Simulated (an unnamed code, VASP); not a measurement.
# AlB2As3 in VASP and in the unnamed code

```
Al B As
1.0
    -2.27345    2.27345    4.37880
     2.27345   -2.27345    4.37880
     2.27345    2.27345   -4.37880
Al B As
1 2 3
Direct
  0.00000 0.00000 0.00000
  0.50000 0.00000 0.50000
  0.00000 0.50000 0.50000
  0.75000 0.25000 0.50000
  0.25000 0.75000 0.50000
  0.50000 0.50000 0.00000
```

Alike in both runs: task relaxation of cell and atoms; functional PBE; k mesh 12 × 12 × 12; occupations gaussian, width 0.1 eV; no spin polarisation.

```csv
,VASP,unnamed code
version,VASP 6.6.1,unnamed code
potentials or method,"VASP PAW PBE potentials, release 64 (Al, B, As)","scalar-relativistic, plane waves, PAW"
plane-wave cutoff (eV),600,420
valence electrons in the cell,24,54
```

|  | VASP | unnamed code | unnamed code less VASP |
| --- | --- | --- | --- |
| gap on the k mesh at the Fermi level, each at its own relaxed structure (eV) | none | none | - |
| relaxed volume (Å³/atom) | 15.08 | 15.06 | -0.019 |
| relaxed length of the cell vector where the two differ most in proportion (Å) | 5.450 | 5.446 | -0.0038 |

A gap of «none» marks a metal or a gap that the smearing closes. VASP's potentials hold 24 valence electrons a cell and the unnamed code's 54, so a difference there can come from the potentials and not from the codes.

Run times:

|  | VASP | unnamed code |
| --- | --- | --- |
| wall time | not given | 164 s |
| run on | 1 core | 1 thread |
| processor | AMD EPYC 9R45 (Zen 5) | Arm Neoverse V1 |
| launch command | `mpirun -np 1 vasp_std > vasp.out` | `dft run input.yaml --threads 1 --pin off --max-ram 2560MiB --backend cpu --events-out ev --progress --plain --runs-dir out` |

Each run was timed once on a host shared with other jobs, which can slow it. The unnamed code's time covers its whole relaxation, of 5 steps. The unnamed code was a development build.
